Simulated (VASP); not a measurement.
# MoS2: single point with PBEsol+D4

MoS2, a slab with vacuum:

```
CELL_PARAMETERS angstrom
0.00000 5.41295 0.00000
-4.68775 -2.70648 0.00000
0.00000 0.00000 24.61968
ATOMIC_POSITIONS crystal
S 0.50185 0.16870 0.58374
S 0.16685 0.49815 0.58374
S 0.83130 0.83315 0.58374
S 0.50044 0.16712 0.71137
S 0.16668 0.49956 0.71137
S 0.83288 0.83332 0.71137
Mo 0.83366 0.50042 0.64791
Mo 0.49958 0.83324 0.64791
Mo 0.16676 0.16634 0.64791
```

```yaml
Program: VASP 6.6.1
Task: single point
Functional: PBEsol
Dispersion: D4
Potentials_or_basis: VASP PAW PBE potentials, release 64 (S, Mo_sv)
Cutoff: 400 eV
k_mesh: 9 × 9 × 1
Occupations: gaussian, width 0.04 eV
Spin: no spin polarisation
Dipole_correction: yes
Further_INCAR_settings: ALGO = Normal; EDIFF = 1e-06; NBANDS = 49; NELMDL = -8
```

```
Largest force              : 0.342 eV/Å
Band gap on the k mesh     : 1.88 eV
Dispersion energy per atom : -0.171 eV
```

Forces on the atoms (eV/Å):
```
S    0.111 -0.048  0.320
S   -0.097 -0.072  0.320
S   -0.014  0.120  0.320
S    0.013 -0.004 -0.049
S   -0.010 -0.009 -0.049
S   -0.003  0.013 -0.049
Mo  -0.002  0.026 -0.270
Mo  -0.022 -0.014 -0.270
Mo   0.023 -0.012 -0.270
```

Levels at points of the mesh, in eV from the valence-band top:
```tsv
k point	band 35	band 36	band 37	band 38	band 39	band 40	band 41	band 42	band 43	band 44
(0.00, 0.00, 0.00)	-1.41	-1.41	-0.19	-0.02	0.00	1.88	1.88	2.91	2.91	2.95
```

Run time: 14 min on 1 thread of Intel(R) Xeon(R) Platinum 8375C CPU @ 2.90GHz (Ice Lake), with other jobs on the host, peak memory 0.62 GiB.

Caveat: the PAW data sets were made with another functional, which shifts forces and pressure a little.
